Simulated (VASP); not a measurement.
Li, 1 atom in the cell. Symmetry: Fm-3m, No. 225, cubic system. The conventional cell has a = 3.687 Å, b = 3.687 Å, c = 3.687 Å, α = 90.00°, β = 90.00°, γ = 90.00°. Li (site symmetry m-3m) has 12 Li at 2.61 Å within 3.4 Å. This isn't the form of Li at room conditions, which is bcc.

| Property | Result |
| --- | --- |
| Program | VASP 6.6.1 |
| Task | single point |
| Functional | PBEsol |
| Dispersion | D3(BJ) |
| Potentials or basis | VASP PAW PBE potentials, release 64 (Li_sv) |
| Cutoff | 750 eV |
| k mesh | 18 × 18 × 18 |
| Occupations | gaussian, width 0.1 eV |
| Spin | no spin polarisation |
| Dipole correction | no |
| Further INCAR settings | ALGO = Normal; EDIFF = 1e-06; NBANDS = 8 |

Potentials or basis: VASP PAW PBE potentials, release 64 (Li_sv).

Launch:

```sh
$ cat potpaw_PBE.64/Li_sv/POTCAR > POTCAR
$ mpirun -np 1 vasp_std > vasp.out
```

Hardware: 1 thread of Intel(R) Xeon(R) Processor (Emerald Rapids) (shared host).

Q: Estimate the wall time of this run.

A: Wall time 12 s on 1 thread of Intel(R) Xeon(R) Processor (Emerald Rapids), with other jobs on the host, peak memory 0.16 GiB. Counts: scf iterations 9, k points 195.
